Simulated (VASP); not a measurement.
# TaBi (P1) in VASP: single point with PBE

Aim: the single point of TaBi with PBE.

All numbers are computed with VASP 6.6.1; they aren't measurements. Logs are shortened: lines on timing, memory, paths and dates and some standing lists are left out, and cuts for length are marked.

### Step 1. The cell of the first run

The typed cell holds 2 atoms: a = 4.629 Å, b = 4.589 Å, c = 4.606 Å, α = 59.65°, β = 60.49°, γ = 58.53°.

### Step 2. Single point, PBE (atoms moved at random and the cell strained at random)

Contents of INCAR:

```
SYSTEM = TaBi
PREC = Accurate
ENCUT = 520
EDIFF = 1E-7
ISMEAR = 0
SIGMA = 0.05
LREAL = .FALSE.
LASPH = .TRUE.
NELM = 80
ALGO = Fast
ISIF = 2
LWAVE = .FALSE.
LCHARG = .TRUE.
GGA = PE
LELF = .TRUE.
LVHAR = .TRUE.
NBANDS = 20
```

Contents of KPOINTS:

```
regular mesh
0
G
  10 10 10
  0 0 0
```

Contents of POSCAR:

```
TaBi
1.0
    0.0131313669      3.2278657386      3.3184391594
    3.2131985873      0.0553405674      3.2762299588
    3.2708490702      3.2433070209     -0.0023099155
Ta Bi
1 1
Direct
   -0.0563949497      0.0110486828      0.0195563867
    0.3063949497      0.2389513172      0.2304436133
```

Potentials or basis: VASP PAW PBE potentials, release 64 (Ta_pv, Bi_d).

On the command line:

```bash
$ cat potpaw_PBE.64/Ta_pv/POTCAR potpaw_PBE.64/Bi_d/POTCAR > POTCAR
$ mpirun -np 1 vasp_std > vasp.out
```

OUTCAR:

```text
SYSTEM = TaBi
   PREC = Accurate
   ENCUT = 520
   EDIFF = 1E-7
   ISMEAR = 0
   LREAL = .FALSE.
   LASPH = .TRUE.
   NELM = 80
   ISIF = 2
   GGA = PE

 ion  position               nearest neighbor table
   1  0.944  0.011  0.020-   2 2.39   2 2.87   2 3.02   2 3.05
   2  0.306  0.239  0.230-   1 2.39   1 2.87   1 3.02   1 3.05

  LATTYP: Found a triclinic cell.
 ALAT       =     7.9501045981
 B/A-ratio  =     0.5793943512
 C/A-ratio  =     0.8298318369
 COS(alpha) =     0.0010348680
 COS(beta)  =     0.4105959511
 COS(gamma) =     0.8670965439

  Lattice vectors:

 A1 = (   3.3284995531,   6.4312734744,  -3.2808497898)
 A2 = (   3.2708490702,   3.2433070209,  -0.0023099155)
 A3 = (   0.0445191160,  -0.0398992851,  -6.5969790337)

Analysis of symmetry for initial positions (statically):
=====================================================================
 Subroutine PRICEL returns:
 Original cell was already a primitive cell.

 Routine SETGRP: Setting up the symmetry group for a
 triclinic supercell.

 Subroutine GETGRP returns: Found  1 space group operations
 (whereof  1 operations were pure point group operations)
 out of a pool of  2 trial point group operations.

The static configuration has the point symmetry C_1 .

Analysis of symmetry for dynamics (positions and initial velocities):
=====================================================================
 Subroutine PRICEL returns:
 Original cell was already a primitive cell.

 Routine SETGRP: Setting up the symmetry group for a
 triclinic supercell.

 Subroutine GETGRP returns: Found  1 space group operations
 (whereof  1 operations were pure point group operations)
 out of a pool of  2 trial point group operations.

The dynamic configuration has the point symmetry C_1 .

 Subroutine INISYM returns: Found  1 space group operations
 (whereof  1 operations are pure point group operations),
 and found     1 'primitive' translations

----------------------------------------------------------------------------------------

                                     Primitive cell

  volume of cell :      68.4565

  direct lattice vectors                    reciprocal lattice vectors
     0.013131367  3.227865739  3.318439159    -0.155221934  0.156646612  0.149589617
     3.213198587  0.055340567  3.276229959     0.157328756 -0.158555387  0.153605215
[... 76 lines left out ...]
   PREC   = accura    normal or accurate (medium, high low for compatibility)
   ISTART =      0    job   : 0-new  1-cont  2-samecut
   ICHARG =      2    charge: 1-file 2-atom 10-const
   ISPIN  =      1    spin polarized calculation?
   LNONCOLLINEAR =      F non collinear calculations
   LSORBIT =      F    spin-orbit coupling
   LASPH  =      T    aspherical Exc in radial PAW
   ENCUT  =  520.0 eV  38.22 Ry    6.18 a.u.   8.61  8.53  8.56*2*pi/ulx,y,z
   NELM   =     80;   NELMIN=  2; NELMDL= -5     # of ELM steps
   EDIFF  = 0.1E-06   stopping-criterion for ELM
   LREAL  =      F    real-space projection
   EDIFFG = 0.1E-05   stopping-criterion for IOM
   NSW    =      0    number of steps for IOM
   IBRION =     -1    ionic relax: 0-MD 1-quasi-New 2-CG
   NFREE  =      0    steps in history (QN), initial steepest desc. (CG)
   ISIF   =      2    stress and relaxation
   ISYM   =      2    0-nonsym 1-usesym 2-fastsym
   POTIM  = 0.5000    time-step for ionic-motion
   TEBEG  =    0.0;   TEEND  =   0.0 temperature during run
   PSTRESS=    0.0 pullay stress
   NELECT =      26.0000    total number of electrons
   NUPDOWN=      -1.0000    fix difference up-down
   EMIN   =  10.00;   EMAX   =-10.00  energy-range for DOS
   EFERMI =   0.00;   METHOD = LEGACY
   ISMEAR =     0;   SIGMA  =   0.05  broadening in eV -4-tet -1-fermi 0-gaus
   EFERMI_NEDOS =   21; number of points for ismear=-14 and -15
   IALGO  =     68    algorithm
   IMIX   =      4    mixing-type and parameters
     AMIX     =   0.40;   BMIX     =  1.00
     AMIX_MAG =   1.60;   BMIX_MAG =  1.00
  volume/ion in A,a.u.               =      34.23       230.98
  Fermi-wavevector in a.u.,A,eV,Ry     =   1.185572  2.240405 19.124074  1.405580
  Thomas-Fermi vector in A             =   2.321762
   LORBIT       =      0    0 simple, 1 ext, 2 COOP (PROOUT), +10 PAW based schemes
   GGA     = PE    functional components
   LHFCALC =     F    Hartree Fock is set to
   AEXX    =    0.0000 exact exchange contribution
   IVDW    =     0    specifies the selected vdW correction
   LEPSILON=     F    determine dielectric tensor
   LRPA    =     F    only Hartree local field effects (RPA)
 non-spin polarized calculation
 RMM-DIIS sequential band-by-band and
 Gauss-broadening in eV      SIGMA  =   0.05
  energy-cutoff  :      520.00
  volume of cell :       68.46
 maximum number of plane-waves:      1867
   NGX = 17   NGY = 17   NGZ = 17

 number of electron      26.0000000 magnetization

 Free energy of the ion-electron system (eV)
  ---------------------------------------------------
  ext. energy  EPLUGINS =         0.00000000
  ---------------------------------------------------
  free energy    TOTEN  =       -11.34742446 eV

  energy without entropy =      -11.34299417  energy(sigma->0) =      -11.34520932

 E-fermi :   4.1607     XC(G=0):  -9.3318

 val. band max:        4.1586588977   @ k =   0.4000   0.3000   0.3000
 cond. band min:       4.1629770499   @ k =   0.1000  -0.4000   0.2000
 fundamental gap:      0.0043181522
 Fermi energy:         4.1606527417

 k-point     1 :       0.0000    0.0000    0.0000
  band No.  band energies     occupation
      1     -31.2649      2.00000
      2     -31.1722      2.00000
      3     -31.1535      2.00000
      4     -18.4902      2.00000
      5     -18.4472      2.00000
      6     -18.4446      2.00000
[... 541 lines left out ...]
     19      10.3835      0.00000
     20      11.5925      0.00000

 [... further k-points ...]
[... 5 lines left out ...]
  --------------------------------------------------------------------------------------
  -------------------------------------------------------------------------------------
  Total        2.7514306      2.3802967      2.0066709     -6.1850061      4.8618055     -5.2353193
  in kB       64.3953604     55.7092231     46.9647654   -144.7558557    113.7872476   -122.5290834
  external PRESSURE =      55.6897830 kB  Pullay stress =       0.0000000 kB

 VOLUME and BASIS-vectors are now :
 -----------------------------------------------------------------------------
  energy-cutoff  :      520.00
  volume of cell :       68.46
      direct lattice vectors                 reciprocal lattice vectors
     0.013131367  3.227865739  3.318439159    -0.155221934  0.156646612  0.149589617
     3.213198587  0.055340567  3.276229959     0.157328756 -0.158555387  0.153605215
     3.270849070  3.243307021 -0.002309915     0.151798425  0.155131879 -0.151498393

 POSITION                                       TOTAL-FORCE (eV/Angst)
 -----------------------------------------------------------------------------------
      0.11186      3.10987      3.16745        -3.573268      3.511385      4.083857
      1.52557      1.74962      1.79908         3.573268     -3.511385     -4.083857
 -----------------------------------------------------------------------------------
    total drift:                               -0.000215     -0.000134     -0.000131

  FREE ENERGIE OF THE ION-ELECTRON SYSTEM (eV)
  ---------------------------------------------------
  free  energy   TOTEN  =       -11.3474244604 eV

  energy  without entropy=      -11.3429941741  energy(sigma->0) =      -11.34520932
```

Run time: 16 min. Hardware: 1 thread of Oxide Virtual Turin-like, shared host; peak memory 0.73 GiB.

Results:

* Free energy: -11.3474 eV
* Pressure: 5.6 GPa
* Largest force: 6.463 eV/Å
* Band gap on the k mesh: zero (band 13 reaches 4.27 eV, above the bottom of band 14 at 4.12 eV)

Forces on the atoms (eV/Å):
```
Ta  -3.573  3.511  4.084
Bi   3.573 -3.511 -4.084
```

Caveat: the cell differs from its parent crystal (atoms moved at random and the cell strained at random); spin-orbit coupling is left out, which moves the levels of the heavy elements; forces of over 1 eV/Å act on the atoms, so gaps and moduli don't describe the material at rest.
